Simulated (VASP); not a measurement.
# NiSO in VASP: a series of runs, part 2 of 2

VASP 6.6.1.

## Step 4: Relaxation of cell and atoms, PBE

This run uses another cell than the first one.

File INCAR:

```
  PREC = Accurate
  ENCUT = 600
  EDIFF = 1E-7
  ISMEAR = -1
  SIGMA = 0.02
  LREAL = F
  LASPH = T
  NELM = 100
  ALGO = Normal
  ISIF = 3
  LWAVE = F
  LCHARG = F
  LDIPOL = T
  IDIPOL = 3
  DIPOL = 0.5 0.5 0.500
  GGA = PE
  IBRION = 2
  NSW = 80
  EDIFFG = -0.005
```

File KPOINTS:

```
regular mesh
0
Gamma
  12 12 1
```

File POSCAR:

```
NiSO
1.0
    3.0327224000      0.0000000000      0.0000000000
   -1.5163612000      2.6264146410      0.0000000000
    0.0000000000      0.0000000000     18.0000000000
Ni O S
1 1 1
Direct
    0.0000000000      0.0000000000      0.5000000000
    0.3333333333      0.6666666667      0.5684616911
    0.6666666667      0.3333333333      0.4315383089
```

Potentials or basis: VASP PAW PBE potentials, release 64 (Ni, O, S).

Started as:

```console
$ cat potpaw_PBE.64/Ni/POTCAR potpaw_PBE.64/O/POTCAR potpaw_PBE.64/S/POTCAR > POTCAR
$ mpirun -np 1 vasp_std > vasp.out
```

OUTCAR:

```text
PREC = Accurate
   ENCUT = 600
   EDIFF = 1E-7
   ISMEAR = -1
   LREAL = F
   LASPH = T
   NELM = 100
   ISIF = 3
   GGA = PE
   IBRION = 2
   NSW = 80
   EDIFFG = -0.005

 ion  position               nearest neighbor table
   1  0.000  0.000  0.500-   2 2.14   3 2.14   2 2.14   3 2.14   3 2.14   2 2.14
   2  0.333  0.667  0.568-   1 2.14   1 2.14   1 2.14
   3  0.667  0.333  0.432-   1 2.14   1 2.14   1 2.14

  LATTYP: Found a hexagonal cell.
 ALAT       =     3.0327224000
 C/A-ratio  =     5.9352613348

  Lattice vectors:

 A1 = (   3.0327224000,   0.0000000000,   0.0000000000)
 A2 = (  -1.5163612000,   2.6264146410,   0.0000000000)
 A3 = (   0.0000000000,   0.0000000000,  18.0000000000)

Analysis of symmetry for initial positions (statically):
=====================================================================
 Subroutine PRICEL returns:
 Original cell was already a primitive cell.

 Routine SETGRP: Setting up the symmetry group for a
 hexagonal supercell.

 Subroutine GETGRP returns: Found  6 space group operations
 (whereof  6 operations were pure point group operations)
 out of a pool of 24 trial point group operations.

The static configuration has the point symmetry C_3v.
[... 347 lines left out ...]

 dipolmoment           0.000000     -0.000000      0.112478 electrons x Angstroem

 Free energy of the ion-electron system (eV)
  ---------------------------------------------------
  ext. energy  EPLUGINS =         0.00000000
  ---------------------------------------------------
  free energy    TOTEN  =       -15.48785786 eV

  energy without entropy =      -15.48785450  energy(sigma->0) =      -15.48785618

 E-fermi :  -2.5385     XC(G=0):  -4.5457

 val. band max:       -2.7422918737   @ k =   0.1667   0.0833   0.0000
 cond. band min:      -2.3754813412   @ k =   0.3333   0.3333   0.0000
 fundamental gap:      0.3668105325
 Fermi energy:        -2.5384957361

 k-point     1 :       0.0000    0.0000    0.0000
  band No.  band energies     occupation
      1     -20.3061      2.00000
      2     -16.7769      2.00000
      3      -7.7747      2.00000
      4      -7.2054      2.00000
      5      -7.2054      2.00000
      6      -4.8959      2.00000
      7      -4.8959      2.00000
      8      -4.3528      2.00000
      9      -3.0364      2.00000
     10      -2.9343      2.00000
     11      -2.9343      2.00000
     12      -0.3876      0.00000
     13      -0.3876      0.00000
     14       2.2949      0.00000
[... 313 lines left out ...]
      4      -8.0428      2.00000
      5      -7.0991      2.00000
      6      -5.9644      2.00000
      7      -5.5455      2.00000
      8      -5.4477      2.00000
      9      -4.2645      2.00000
     10      -4.0093      2.00000
     11      -3.4682      2.00000
     12      -2.3755      0.00058
     13      -0.8906      0.00000
     14       5.4053      0.00000
     15       6.0857      0.00000

------------------------ aborting loop because EDIFF is reached ----------------------------------------

 vacuum level on the upper side and lower side of the slab       (xc-potential included)         1.132        -1.315

  FORCE on cell =-STRESS in cart. coord.  units (eV):
  Direction    XX          YY          ZZ          XY          YZ          ZX
  --------------------------------------------------------------------------------------
  -------------------------------------------------------------------------------------
  Total        0.0033955      0.0033955     -0.0102432      0.0000000      0.0000000      0.0000000
  in kB        0.0487074      0.0487074     -0.1469361      0.0000000      0.0000000      0.0000000
  external PRESSURE =      -0.0165071 kB  Pullay stress =       0.0000000 kB
[... 18 lines left out ...]
  FREE ENERGIE OF THE ION-ELECTRON SYSTEM (eV)
  ---------------------------------------------------
  free  energy   TOTEN  =       -15.4878578624 eV

  energy  without entropy=      -15.4878545018  energy(sigma->0) =      -15.48785618

 reached required accuracy - stopping structural energy minimisation

 vacuum level on the upper side and lower side of the slab         5.223         2.704
```

OSZICAR:

```text
N       E                     dE             d eps       ncg     rms          rms(c)
DAV:   1     0.182911664151E+03    0.18291E+03   -0.96946E+03   570   0.134E+03
DAV:   2     0.853339969019E+01   -0.17438E+03   -0.16683E+03   732   0.282E+02
DAV:   3    -0.201111452703E+02   -0.28645E+02   -0.27600E+02   750   0.122E+02
[... 652 lines left out ...]
DAV:   4    -0.154878628893E+02    0.31611E-05   -0.78972E-05   826   0.123E-01    0.163E-02
DAV:   5    -0.154878581987E+02    0.46906E-05   -0.24907E-05   903   0.376E-02    0.416E-03
DAV:   6    -0.154878580171E+02    0.18161E-06   -0.13457E-06   710   0.121E-02    0.184E-03
DAV:   7    -0.154878578743E+02    0.14277E-06   -0.22956E-07   610   0.640E-03    0.870E-04
DAV:   8    -0.154878578624E+02    0.11922E-07   -0.20709E-08   481   0.251E-03
  38 F= -.15487858E+02 E0= -.15487856E+02  d E =-.149400E-04
```

CONTCAR:

```text
NiSO
   1.00000000000000
     3.0903857045334933   -0.0000000000000018    0.0000000000000003
    -1.5451928522667466    2.6763525275906894   -0.0000000000000010
     0.0000000000000018   -0.0000000000000008   13.5039335570465227
  Ni              O               S
     1     1     1
Direct
     0.0000000000000000    0.0000000000000000    0.5084208693217361
     0.3333333332999970    0.6666666667000030    0.5747672077260235
     0.6666666667000030    0.3333333332999970    0.4168119229522409

  0.00000000E+00  0.00000000E+00  0.00000000E+00
  0.00000000E+00  0.00000000E+00  0.00000000E+00
  0.00000000E+00  0.00000000E+00  0.00000000E+00
```

It took 14 min on 1 thread of Intel Xeon 6975P-C (Granite Rapids), shared host; peak memory 0.33 GiB.

Results:

```
Free energy                           : -15.4879 eV
Relaxed cell                          : a = 3.090 Å, b = 3.090 Å, c = 13.504 Å, α = 90.00°, β = 90.00°, γ = 120.00°
Space group after relaxing (to 0.1 Å) : P3m1 (No. 156)
Energy gained by relaxing             : 186.4 meV/atom
Ionic steps                           : 38
Largest force after relaxing          : 0.005 eV/Å
Band gap on the k mesh                : 0.37 eV (least direct gap 0.90 eV)
```

Forces in eV/Å, atoms in the order of the input:
```
Ni   0.000  0.000  0.002
O    0.000  0.000 -0.005
S    0.000  0.000  0.003
```

The path:
| step | energy change (eV) | largest force (eV/Å) | pressure (GPa) | volume (Å³) |
| --- | --- | --- | --- | --- |
| 1 | 0.0000 | 3.2285 | -1.26 | 143.37 |
| 2 | -0.5189 | 0.7931 | 0.60 | 135.54 |
| 3 | -0.5295 | 0.3153 | 0.23 | 136.48 |
| 4 | -0.5460 | 0.1688 | 0.05 | 137.60 |
| 5 | -0.5519 | 0.1350 | -0.08 | 138.54 |
| 6 | -0.5522 | 0.1410 | -0.11 | 138.74 |
| 7 | -0.5529 | 0.0868 | 0.10 | 138.20 |
| 8 | -0.5531 | 0.0258 | 0.03 | 138.38 |
| 9 | -0.5531 | 0.0252 | 0.03 | 138.39 |
| 10 | -0.5531 | 0.0205 | -0.04 | 138.55 |
| 11 | -0.5532 | 0.0073 | -0.02 | 138.48 |
| 12 | -0.5532 | 0.0073 | -0.01 | 138.47 |
| 13 | -0.5532 | 0.0074 | -0.01 | 138.48 |
| 14 | -0.5532 | 0.0070 | -0.01 | 138.43 |
| 15 | -0.5532 | 0.0061 | -0.02 | 138.29 |
| 16 | -0.5533 | 0.0081 | -0.02 | 138.00 |
| 17 | -0.5535 | 0.0131 | -0.03 | 137.43 |
| 18 | -0.5538 | 0.0303 | -0.05 | 136.29 |
| 19 | -0.5541 | 0.0653 | -0.09 | 133.99 |
| 20 | -0.5541 | 0.0652 | -0.09 | 133.98 |
| 21 | -0.5541 | 0.0645 | -0.09 | 133.92 |
| 22 | -0.5542 | 0.0632 | -0.08 | 133.82 |
| 23 | -0.5542 | 0.0608 | -0.08 | 133.61 |
| 24 | -0.5543 | 0.0558 | -0.07 | 133.18 |
| 25 | -0.5546 | 0.0561 | -0.06 | 132.34 |
| 26 | -0.5550 | 0.0644 | -0.02 | 130.65 |
| 27 | -0.5554 | 0.0962 | 0.08 | 127.28 |
| 28 | -0.5557 | 0.0888 | 0.05 | 126.47 |
| 29 | -0.5566 | 0.0710 | -0.02 | 124.03 |
| 30 | -0.5576 | 0.0874 | -0.12 | 119.17 |
| 31 | -0.5579 | 0.1060 | -0.16 | 117.01 |
| 32 | -0.5586 | 0.0552 | -0.09 | 114.78 |
| 33 | -0.5588 | 0.0406 | -0.08 | 114.14 |
| 34 | -0.5590 | 0.0108 | -0.03 | 112.86 |
| 35 | -0.5592 | 0.0484 | 0.07 | 110.30 |
| 36 | -0.5591 | 0.0146 | 0.02 | 111.75 |
| 37 | -0.5591 | 0.0171 | 0.02 | 111.65 |
| 38 | -0.5592 | 0.0048 | 0.00 | 111.69 |

Final structure:
```
Ni O S
1.0
     3.09039    0.00000    0.00000
    -1.54519    2.67635    0.00000
     0.00000    0.00000   13.50393
Ni O S
1 1 1
Direct
  0.00000 0.00000 0.50842
  0.33333 0.66667 0.57477
  0.66667 0.33333 0.41681
```

Caveat: the volume moved by over 15 % at a fixed basis, so the end points are rough; the relaxation moved the vacuum too, so the length across it says nothing of the material; the run has no spin polarisation.

## Step 5: Overview

| task | level | cell | cutoff (eV) | smearing | gap on the mesh (eV) | largest force (eV/Å) |
| --- | --- | --- | --- | --- | --- | --- |
| single point | r2SCAN | a = 3.048, b = 3.048, c = 28.729 Å, angles 90.0, 90.0, 120.0°, 3 atoms, atomic positions A | 520 | fermi-dirac 0.02 eV | 0.52 | 0.04 |
| single point | r2SCAN | a = 3.048, b = 3.048, c = 28.729 Å, angles 90.0, 90.0, 120.0°, 3 atoms, atomic positions A | 520 | gaussian 0.01 eV | 0.52 | 0.04 |
| relaxation of cell and atoms | PBE | relaxed from a = 3.033, b = 3.033, c = 18.000 Å, angles 90.0, 90.0, 120.0°, 3 atoms, atomic positions B | 600 | fermi-dirac 0.02 eV | 0.37 | - |

Alike in all rows: potentials or basis VASP PAW PBE potentials, release 64 (Ni, O, S); no spin polarisation; k mesh 12 × 12 × 1.

Caveats: the run has no spin polarisation; the PAW data sets were made with another functional, which shifts forces and pressure a little (at least some runs); the volume moved by over 15 % at a fixed basis, so the end points are rough (at least some runs); the relaxation moved the vacuum too, so the length across it says nothing of the material (at least some runs).

Total energies depend on the potentials used, so only differences within one code and one set of settings carry meaning.
